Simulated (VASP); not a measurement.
Here is a VASP 6.6.1 calculation.

File POSCAR:

```
AlN
1.0
   -3.1110021516      0.0000000000      0.0000000000
   -1.5555010758     -2.6942068945      0.0000000000
   -2.7219713325     -1.5715308816      9.9560000000
Al N
4 4
Direct
   -0.1938240417     -0.1938240417      0.9037500000
    0.0978259583      0.0978259583      0.4037500000
    0.5769842917      0.5769842917      0.1537500000
    0.2853342917      0.2853342917      0.6537500000
    0.2771907083      0.2771907083      0.0962500000
   -0.0144592917     -0.0144592917      0.5962500000
    0.4646990417      0.4646990417      0.3462500000
    0.1730490417      0.1730490417      0.8462500000
```

The input INCAR.step1:

```
SYSTEM = AlN
PREC = Accurate
ENCUT = 520
ISMEAR = 0
SIGMA = 0.05
LREAL = .FALSE.
LASPH = .TRUE.
NELM = 100
NBANDS = 26
GGA = PE
ALGO = Normal
EDIFF = 1E-4
LWAVE = .TRUE.
LCHARG = .FALSE.
```

Contents of INCAR.step2:

```
SYSTEM = AlN
PREC = Accurate
ENCUT = 520
EDIFF = 1E-6
ISMEAR = 0
SIGMA = 0.05
LREAL = .FALSE.
LASPH = .TRUE.
NELM = 100
ALGO = Normal
ISIF = 2
LWAVE = .FALSE.
LCHARG = .FALSE.
METAGGA = R2SCAN
LMIXTAU = .TRUE.
NBANDS = 26
ISTART = 1
```

File KPOINTS:

```
regular mesh
0
G
  8 8 3
  0 0 0
```

Potentials or basis: VASP PAW PBE potentials, release 64 (Al, N).

Command:

```bash
$ cat potpaw_PBE.64/Al/POTCAR potpaw_PBE.64/N/POTCAR > POTCAR
$ cp INCAR.step1 INCAR
$ mpirun -np 1 vasp_std > vasp.out
$ cp INCAR.step2 INCAR
$ mpirun -np 1 vasp_std > vasp.out
```

Question: Estimate the largest force.

Answer: 2.140 eV/Å.

Question: What does it give for the pressure?

Answer: -2.3 GPa.

Forces on the atoms (eV/Å):
```
Al  -0.637 -0.368 -0.819
Al   0.002  0.001  0.162
Al   0.367  0.212  2.097
Al   0.040  0.023  0.181
N   -0.104 -0.060 -0.731
N    0.018  0.010 -0.223
N   -0.035 -0.020 -0.184
N    0.349  0.201 -0.483
```

Caveat: the cell differs from its parent crystal (the part above a cut slid along it); the stress differs along the axes, from -8 to 5 GPa; the PAW data sets were made with another functional, which shifts forces and pressure a little.

Run time: the r2SCAN single point behind this (8 atoms in its input) took 3.8 min of wall time on one MPI rank of Intel Xeon 6975P-C (Granite Rapids). The host was shared with other jobs.
